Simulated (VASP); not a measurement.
# WSeS in VASP: single point with HSE06

Aim: the single point of WSeS with HSE06.

Program: VASP 6.6.1. These are calculated values, not measurements. Logs are shortened: lines on timing, memory, paths and dates and some standing lists are left out, and cuts for length are marked.

### 1 The cell of the first run

The cell holds a slab with vacuum, 3 atoms: a = 3.214 Å, b = 3.214 Å, c = 31.035 Å, α = 90.00°, β = 90.00°, γ = 120.00°.

### 2 Single point, HSE06 (strain -1.0%)

POSCAR

```
WSeS
1.0
    3.2142494793      0.0000000000      0.0000000000
   -1.6071247397      2.7836217032      0.0000000000
    0.0000000000      0.0000000000     31.0351730800
W S Se
1 1 1
Direct
    0.3333333333      0.6666666667      0.2918124978
    0.6666666667      0.3333333333      0.3413345283
    0.6666666667      0.3333333333      0.2368336223
```

INCAR.step1

```
PREC = Accurate ; ENCUT = 520
EDIFF = 1E-5 ; ISMEAR = 0
SIGMA = 0.01 ; LREAL = F
LASPH = T ; NELM = 100
ALGO = Normal ; ISIF = 2
LWAVE = T ; LDIPOL = T
IDIPOL = 3 ; DIPOL = 0.5 0.5 0.290
NBANDS = 20 ; GGA = PE
```

INCAR.step2

```
PREC = Accurate ; ENCUT = 520
EDIFF = 1E-7 ; ISMEAR = 0
SIGMA = 0.01 ; LREAL = F
LASPH = T ; NELM = 100
ALGO = Normal ; ISIF = 2
LWAVE = F ; LCHARG = T
LDIPOL = T ; IDIPOL = 3
DIPOL = 0.5 0.5 0.290 ; GGA = PE
LHFCALC = T ; HFSCREEN = 0.2079
PRECFOCK = Normal ; LELF = T
LVHAR = T ; LVACPOTAV = T
NBANDS = 20 ; ISTART = 1
```

KPOINTS

```
regular mesh
0
Gamma
  6 6 1
```

Potentials or basis: VASP PAW PBE potentials, release 64 (W_sv, S, Se).

Launch:

```console
$ cat potpaw_PBE.64/W_sv/POTCAR potpaw_PBE.64/S/POTCAR potpaw_PBE.64/Se/POTCAR > POTCAR
$ cp INCAR.step1 INCAR
$ mpirun -np 1 vasp_std > vasp.out
$ cp INCAR.step2 INCAR
$ mpirun -np 1 vasp_std > vasp.out
```

OUTCAR:

```text
PREC = Accurate
   ENCUT = 520
   EDIFF = 1E-7
   ISMEAR = 0
   LREAL = F
   LASPH = T
   NELM = 100
   ISIF = 2
   GGA = PE
   LHFCALC = T
   HFSCREEN = 0.2079
   PRECFOCK = Normal
   ISTART = 1

 ion  position               nearest neighbor table
   1  0.333  0.667  0.292-   2 2.41   2 2.41   2 2.41   3 2.52   3 2.52   3 2.52
   2  0.667  0.333  0.341-   1 2.41   1 2.41   1 2.41
   3  0.667  0.333  0.237-   1 2.52   1 2.52   1 2.52

  LATTYP: Found a hexagonal cell.
 ALAT       =     3.2142494793
 C/A-ratio  =     9.6554960279

  Lattice vectors:

 A1 = (   3.2142494793,   0.0000000000,   0.0000000000)
 A2 = (  -1.6071247397,   2.7836217032,   0.0000000000)
 A3 = (   0.0000000000,   0.0000000000,  31.0351730800)

Analysis of symmetry for initial positions (statically):
=====================================================================
 Subroutine PRICEL returns:
 Original cell was already a primitive cell.

 Routine SETGRP: Setting up the symmetry group for a
 hexagonal supercell.

 Subroutine GETGRP returns: Found  6 space group operations
 (whereof  6 operations were pure point group operations)
 out of a pool of 24 trial point group operations.

The static configuration has the point symmetry C_3v.

Analysis of symmetry for dynamics (positions and initial velocities):
=====================================================================
 Subroutine PRICEL returns:
 Original cell was already a primitive cell.

 Routine SETGRP: Setting up the symmetry group for a
 hexagonal supercell.

 Subroutine GETGRP returns: Found  6 space group operations
 (whereof  6 operations were pure point group operations)
 out of a pool of 24 trial point group operations.

The dynamic configuration has the point symmetry C_3v.

 Subroutine INISYM returns: Found  6 space group operations
 (whereof  6 operations are pure point group operations),
 and found     1 'primitive' translations

----------------------------------------------------------------------------------------

                                     Primitive cell

  volume of cell :     277.6796

  direct lattice vectors                    reciprocal lattice vectors
     3.214249479  0.000000000  0.000000000     0.311114618  0.179622109  0.000000000
    -1.607124740  2.783621703  0.000000000     0.000000000  0.359244217  0.000000000
     0.000000000  0.000000000 31.035173080     0.000000000  0.000000000  0.032221505

  length of vectors
     3.214249479  3.214249479 31.035173080     0.359244217  0.359244217  0.032221505

  position of ions in fractional coordinates (direct lattice)
     0.333333333  0.666666667  0.291812498
     0.666666667  0.333333333  0.341334528
     0.666666667  0.333333333  0.236833622

  ion indices of the primitive-cell ions
   primitive index   ion index
                 1           1
                 2           2
                 3           3

----------------------------------------------------------------------------------------

 KPOINTS: regular mesh

Automatic generation of k-mesh.
 Grid dimensions read from file:
 generate k-points for:    6    6    1

 Generating k-lattice:

  Cartesian coordinates                     Fractional coordinates (reciprocal lattice)
     0.051852436  0.029937018  0.000000000     0.166666667  0.000000000  0.000000000
     0.000000000  0.059874036  0.000000000     0.000000000  0.166666667  0.000000000
     0.000000000  0.000000000  0.032221505     0.000000000  0.000000000  1.000000000

  Length of vectors
     0.059874036  0.059874036  0.032221505

  Shift w.r.t. Gamma in fractional coordinates (k-lattice)
     0.000000000  0.000000000  0.000000000

 Subroutine IBZKPT returns following result:
 ===========================================

 Found      7 irreducible k-points:

 Following reciprocal coordinates:
            Coordinates               Weight
  0.000000  0.000000  0.000000      1.000000
  0.166667  0.000000  0.000000      6.000000
  0.333333  0.000000  0.000000      6.000000
  0.500000  0.000000  0.000000      3.000000
  0.166667  0.166667  0.000000      6.000000
  0.333333  0.166667  0.000000     12.000000
  0.333333  0.333333  0.000000      2.000000
   k-points           NKPTS =      7   k-points in BZ     NKDIM =     36   number of bands    NBANDS=     20
   number of dos      NEDOS =    301   number of ions     NIONS =      3
   total plane-waves  NPLWV = 138240
   dimension x,y,z NGX =    24 NGY =   24 NGZ =  240
   dimension x,y,z NGXF=    48 NGYF=   48 NGZF=  480
   ions per type =               1   1   1
   NGX,Y,Z   is equivalent  to a cutoff of  12.41, 12.41, 12.86 a.u.
   NGXF,Y,Z  is equivalent  to a cutoff of  24.83, 24.83, 25.71 a.u.
 SYSTEM =  unknown system
   PREC   = accura    normal or accurate (medium, high low for compatibility)
   ISTART =      1    job   : 0-new  1-cont  2-samecut
   ICHARG =      0    charge: 1-file 2-atom 10-const
   ISPIN  =      1    spin polarized calculation?
   LNONCOLLINEAR =      F non collinear calculations
   LSORBIT =      F    spin-orbit coupling
   LASPH  =      T    aspherical Exc in radial PAW
   ENCUT  =  520.0 eV  38.22 Ry    6.18 a.u.   5.98  5.98 57.70*2*pi/ulx,y,z
   NELM   =    100;   NELMIN=  2; NELMDL=  0     # of ELM steps
   EDIFF  = 0.1E-06   stopping-criterion for ELM
   LREAL  =      F    real-space projection
   EDIFFG = 0.1E-05   stopping-criterion for IOM
   NSW    =      0    number of steps for IOM
   IBRION =     -1    ionic relax: 0-MD 1-quasi-New 2-CG
   NFREE  =      0    steps in history (QN), initial steepest desc. (CG)
   ISIF   =      2    stress and relaxation
   ISYM   =      3    0-nonsym 1-usesym 2-fastsym
   POTIM  = 0.5000    time-step for ionic-motion
   TEBEG  =    0.0;   TEEND  =   0.0 temperature during run
   PSTRESS=    0.0 pullay stress
   NELECT =      26.0000    total number of electrons
   NUPDOWN=      -1.0000    fix difference up-down
   EMIN   =  10.00;   EMAX   =-10.00  energy-range for DOS
   EFERMI =   0.00;   METHOD = LEGACY
   ISMEAR =     0;   SIGMA  =   0.01  broadening in eV -4-tet -1-fermi 0-gaus
   EFERMI_NEDOS =   21; number of points for ismear=-14 and -15
   IALGO  =     38    algorithm
   IMIX   =      1    mixing-type and parameters
     AMIX     =   0.40;   BMIX     =  1.00
     AMIX_MAG =   1.60;   BMIX_MAG =  1.00
  volume/ion in A,a.u.               =      92.56       624.62
  Fermi-wavevector in a.u.,A,eV,Ry     =   0.743392  1.404807  7.519013  0.552632
  Thomas-Fermi vector in A             =   1.838497
   LORBIT       =      0    0 simple, 1 ext, 2 COOP (PROOUT), +10 PAW based schemes
   GGA     = PE    functional components
   LHFCALC =     T    Hartree Fock is set to
   PRECFOCK=normal    Normal, Fast or Accurate (Low or Medium for compatibility)
   ENCUT4O =  -1.0   cutoff for four orbital integrals eV
   NKREDX  =     1    reduce k-point grid by
   NKREDY  =     1    reduce k-point grid by
   NKREDZ  =     1    reduce k-point grid by
   AEXX    =    0.2500 exact exchange contribution
   HFSCREEN=    0.2079 screening length (either q_TF or 0.3 A-1)
   HFSCREENC=   0.2079 screening length for correlation (either q_TF or 0.3 A-1)
   ENCUTFOCK=  -1.0 apply spherical cutoff to Coloumb kernel
   IVDW    =     0    specifies the selected vdW correction
   LEPSILON=     F    determine dielectric tensor
   LRPA    =     F    only Hartree local field effects (RPA)
 non-spin polarized calculation
 Gauss-broadening in eV      SIGMA  =   0.01
  energy-cutoff  :      520.00
  volume of cell :      277.68
 maximum number of plane-waves:      7584
 NGX is ok and might be reduce to    24
  NGX = 18; NGY = 18; NGZ =180

 number of electron      26.0000006 magnetization

 dipolmoment           0.000000      0.000000      0.034563 electrons x Angstroem

 Free energy of the ion-electron system (eV)
  ---------------------------------------------------
  ext. energy  EPLUGINS =         0.00000000
  ---------------------------------------------------
  free energy    TOTEN  =       -26.91767180 eV

  energy without entropy =      -26.91767180  energy(sigma->0) =      -26.91767180

 E-fermi :  -3.1364     XC(G=0):  -2.1132

 val. band max:       -3.3724674823   @ k =   0.3333   0.3333   0.0000
 cond. band min:      -1.0677806178   @ k =   0.3333   0.3333   0.0000
 fundamental gap:      2.3046868645
 Fermi energy:        -3.1363995839

 k-point     1 :       0.0000    0.0000    0.0000
  band No.  band energies     occupation
      1     -81.3721      2.00000
      2     -44.1761      2.00000
      3     -43.9726      2.00000
      4     -43.9726      2.00000
      5     -19.8534      2.00000
      6     -18.1978      2.00000
[... 12 lines left out ...]
     19       2.3070      0.00000
     20       2.4584      0.00000

 k-point     2 :       0.1667    0.0000    0.0000
  band No.  band energies     occupation
      1     -81.3673      2.00000
      2     -44.1589      2.00000
      3     -44.0685      2.00000
      4     -43.9950      2.00000
      5     -19.3710      2.00000
      6     -17.9886      2.00000
[... 12 lines left out ...]
     19       2.8824      0.00000
     20       3.0649      0.00000

 k-point     3 :       0.3333    0.0000    0.0000
  band No.  band energies     occupation
      1     -81.3577      2.00000
      2     -44.2561      2.00000
      3     -44.1238      2.00000
      4     -44.0395      2.00000
      5     -18.2152      2.00000
      6     -17.5084      2.00000
[... 12 lines left out ...]
     19       4.1817      0.00000
     20       4.4601      0.00000

 k-point     4 :       0.5000    0.0000    0.0000
  band No.  band energies     occupation
      1     -81.3529      2.00000
      2     -44.3480      2.00000
      3     -44.1061      2.00000
      4     -44.0616      2.00000
      5     -17.4613      2.00000
      6     -17.2235      2.00000
[... 12 lines left out ...]
     19       4.8750      0.00000
     20       5.0428      0.00000

 k-point     5 :       0.1667    0.1667    0.0000
  band No.  band energies     occupation
      1     -81.3601      2.00000
      2     -44.1919      2.00000
      3     -44.1327      2.00000
      4     -44.0465      2.00000
      5     -18.5409      2.00000
      6     -17.6352      2.00000
[... 12 lines left out ...]
     19       3.9543      0.00000
     20       4.0722      0.00000

 k-point     6 :       0.3333    0.1667    0.0000
  band No.  band energies     occupation
      1     -81.3529      2.00000
      2     -44.3003      2.00000
      3     -44.1103      2.00000
      4     -44.1063      2.00000
      5     -17.4949      2.00000
      6     -17.2096      2.00000
[... 12 lines left out ...]
     19       5.0919      0.00000
     20       5.6908      0.00000

 k-point     7 :       0.3333    0.3333    0.0000
  band No.  band energies     occupation
      1     -81.3505      2.00000
      2     -44.2437      2.00000
      3     -44.2248      2.00000
      4     -44.0977      2.00000
      5     -17.1066      2.00000
      6     -17.0216      2.00000
[... 12 lines left out ...]
     19       4.3128      0.00000
     20       6.5744      0.00000

------------------------ aborting loop because EDIFF is reached ----------------------------------------

  FORCE on cell =-STRESS in cart. coord.  units (eV):
  Direction    XX          YY          ZZ          XY          YZ          ZX
  --------------------------------------------------------------------------------------
  -------------------------------------------------------------------------------------
  Total       -0.1232900     -0.1232900     -0.7860177      0.0000000     -0.0000000      0.0000000
  in kB       -0.7113684     -0.7113684     -4.5352262      0.0000000     -0.0000000      0.0000000
  external PRESSURE =      -1.9859876 kB  Pullay stress =       0.0000000 kB

 VOLUME and BASIS-vectors are now :
 -----------------------------------------------------------------------------
  energy-cutoff  :      520.00
  volume of cell :      277.68
      direct lattice vectors                 reciprocal lattice vectors
     3.214249479  0.000000000  0.000000000     0.311114618  0.179622109  0.000000000
    -1.607124740  2.783621703  0.000000000     0.000000000  0.359244217  0.000000000
     0.000000000  0.000000000 31.035173080     0.000000000  0.000000000  0.032221505

 POSITION                                       TOTAL-FORCE (eV/Angst)
 -----------------------------------------------------------------------------------
     -0.00000      1.85575      9.05645         0.000000     -0.000000      0.004939
      1.60712      0.92787     10.59338        -0.000000      0.000000     -0.237854
      1.60712      0.92787      7.35017        -0.000000      0.000000      0.232915
 -----------------------------------------------------------------------------------
    total drift:                               -0.000000     -0.000000     -0.000067

  FREE ENERGIE OF THE ION-ELECTRON SYSTEM (eV)
  ---------------------------------------------------
  free  energy   TOTEN  =       -26.9176718044 eV

  energy  without entropy=      -26.9176718044  energy(sigma->0) =      -26.91767180

 vacuum level on the upper side and lower side of the slab         2.759         2.058
```

Run time: 28 min. Hardware: 1 thread of Intel Xeon 6975P-C (Granite Rapids), shared host; peak memory 0.54 GiB.

What came out:

```yaml
Free_energy: -26.9177 eV
Largest_force: 0.238 eV/Å
Band_gap_on_the_k_mesh: 2.30 eV
```

Forces on the atoms (eV/Å):
```
W    0.000  0.000  0.005
S    0.000  0.000 -0.238
Se   0.000  0.000  0.233
```

Caveat: the cell differs from its parent crystal (strain -1.0%); the PAW data sets were made with another functional, which shifts forces and pressure a little; spin-orbit coupling is left out, which moves the levels of the heavy elements.
